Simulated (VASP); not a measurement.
Write the native input for VASP 6.6.1 that does the following.

* Task: single point
* Functional: PBE
* Potentials or basis: VASP PAW PBE potentials, release 64 (Ga_d, N)
* Cutoff: 520 eV
* k mesh: 12 × 12 × 1
* Occupations: gaussian, width 0.02 eV
* Spin: no spin polarisation
* Dipole correction: yes
* Further INCAR settings: ALGO = Normal; EDIFF = 1e-06; NBANDS = 16; NELMDL = -8

The structure of GaN lies in POSCAR:

```
GaN
1.0
    3.0950000000      0.0000000000      0.0000000000
   -1.5475000000      2.6803486247      0.0000000000
    0.0000000000      0.0000000000     28.0000000000
Ga N
1 1
Direct
    0.3333333333      0.6666666667      0.5051071429
    0.6666666667      0.3333333333      0.4948928571
```

One way to write it, as run:

INCAR

```
SYSTEM = GaN
  ALGO = Normal
  DIPOL = 0.5 0.5 0.500
  EDIFF = 1E-6
  ENCUT = 520
  GGA = PE
  GGA_COMPAT = .FALSE.
  IDIPOL = 3
  ISIF = 2
  ISMEAR = 0
  LASPH = .TRUE.
  LCHARG = .TRUE.
  LDIPOL = .TRUE.
  LELF = .TRUE.
  LREAL = .FALSE.
  LVACPOTAV = .TRUE.
  LVHAR = .TRUE.
  LWAVE = .FALSE.
  NBANDS = 16
  NELM = 120
  NELMDL = -8
  PREC = Accurate
  SIGMA = 0.02
```

KPOINTS

```
k-points
0
G
  12 12 1
  0 0 0
```

Potentials or basis: VASP PAW PBE potentials, release 64 (Ga_d, N).

Run with:

```bash
$ cat potpaw_PBE.64/Ga_d/POTCAR potpaw_PBE.64/N/POTCAR > POTCAR
$ mpirun -np 1 vasp_std > vasp.out
```

Results of the run:

| Item | Value |
| --- | --- |
| Largest force | 0.835 eV/Å |
| Band gap on the k mesh | 2.27 eV |

Run time: 2.2 min on 1 thread of Intel Xeon 8481C, on a shared host, peak memory 0.34 GiB.
